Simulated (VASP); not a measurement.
A run of VASP 6.6.1 is set up as follows.

Contents of POSCAR:

```
CaB15N15
1.0
   -3.6241103844      3.6241103844     -3.6241103844
    3.6241103844      3.6241103844      3.6241103844
    3.6241103844     -3.6241103844     -3.6241103844
B Ca N
15 1 15
Direct
    0.0000000000      0.0000000000      0.0000000000
    0.0000000000      0.2500000000      0.7500000000
    0.0000000000      0.5000000000      0.5000000000
    0.0000000000      0.7500000000      0.2500000000
    0.2500000000      0.0000000000      0.7500000000
    0.2500000000      0.5000000000      0.2500000000
    0.2500000000      0.7500000000      0.0000000000
    0.5000000000      0.0000000000      0.5000000000
    0.5000000000      0.2500000000      0.2500000000
    0.5000000000      0.5000000000      0.0000000000
    0.5000000000      0.7500000000      0.7500000000
    0.7500000000      0.0000000000      0.2500000000
    0.7500000000      0.2500000000      0.0000000000
    0.7500000000      0.5000000000      0.7500000000
    0.7500000000      0.7500000000      0.5000000000
    0.2500000000      0.2500000000      0.5000000000
    0.0000000000      0.2500000000      0.0000000000
    0.0000000000      0.5000000000      0.7500000000
    0.0000000000      0.7500000000      0.5000000000
    0.2500000000      0.0000000000      0.0000000000
    0.2500000000      0.2500000000      0.7500000000
    0.2500000000      0.5000000000      0.5000000000
    0.2500000000      0.7500000000      0.2500000000
    0.5000000000      0.0000000000      0.7500000000
    0.5000000000      0.2500000000      0.5000000000
    0.5000000000      0.5000000000      0.2500000000
    0.5000000000      0.7500000000      0.0000000000
    0.7500000000      0.0000000000      0.5000000000
    0.7500000000      0.2500000000      0.2500000000
    0.7500000000      0.5000000000      0.0000000000
    0.7500000000      0.7500000000      0.7500000000
```

The input INCAR.step1:

```
ALGO = Normal
EDIFF = 1E-5
ENCUT = 520
GGA = PE
GGA_COMPAT = False
ISIF = 2
ISMEAR = -1
LASPH = True
LCHARG = False
LREAL = Auto
LWAVE = True
NBANDS = 86
NELM = 120
PREC = Accurate
SIGMA = 0.01
```

File INCAR.step2:

```
AEXX = 0.25
ALGO = Normal
EDIFF = 1E-6
ENCUT = 520
GGA = PE
GGA_COMPAT = False
ISIF = 2
ISMEAR = -1
ISTART = 1
LASPH = True
LCHARG = False
LHFCALC = True
LREAL = Auto
LWAVE = False
NBANDS = 86
NELM = 120
PREC = Accurate
PRECFOCK = Fast
SIGMA = 0.01
```

KPOINTS

```
Automatic mesh
0
Gamma
  1 1 1
  0.25 0.25 0.25
```

Potentials or basis: VASP PAW PBE potentials, release 64 (B, Ca_sv, N).

Run with:

```bash
$ cat potpaw_PBE.64/B/POTCAR potpaw_PBE.64/Ca_sv/POTCAR potpaw_PBE.64/N/POTCAR > POTCAR
$ cp INCAR.step1 INCAR
$ mpirun -np 1 vasp_std > vasp.out
$ cp INCAR.step2 INCAR
$ mpirun -np 1 vasp_std > vasp.out
```

Estimate the band gap on the k mesh.

5.27 eV.

What does it give for the largest force?

25.873 eV/Å.

What does it give for the pressure?

25.2 GPa.

Forces in eV/Å, atoms in the order of the input:
```
B    -1.289   0.044   1.289
B    -0.399   0.455  -0.585
B    -0.399   0.585  -0.455
B    -1.289  -1.289  -0.044
B     0.585   0.455   0.399
B     0.585  -0.399  -0.455
B     0.002   0.020  -0.020
B     0.455   0.585   0.399
B     0.455  -0.399  -0.585
B    -0.041  -0.820   0.041
B    -0.041  -0.041   0.820
B     0.044  -1.289   1.289
B     0.020   0.020  -0.002
B    -0.820  -0.041   0.041
B     0.020   0.002  -0.020
Ca  -14.938 -14.938  14.938
N     0.605  -0.960  -0.580
N     0.372   0.129  -0.129
N     0.605   0.580   0.960
N     0.580  -0.960  -0.605
N    14.383 -13.788 -14.383
N    14.383  14.383  13.788
N     0.580   0.605   0.960
N     0.129   0.129  -0.372
N   -13.788  14.383 -14.383
N     0.129   0.372  -0.129
N     0.105   0.444  -0.444
N    -0.960   0.580  -0.605
N    -0.960   0.605  -0.580
N     0.444   0.444  -0.105
N     0.444   0.105  -0.444
```

Caveat: the k points lie up to 1.23 Å⁻¹ apart; the PAW data sets were made with another functional, which shifts forces and pressure a little.

Run time: the PBE0 single point behind this (31 atoms in its input) took 5.9 min of wall time on one MPI rank of Intel Xeon 8481C. The host was shared, so the time is rough.
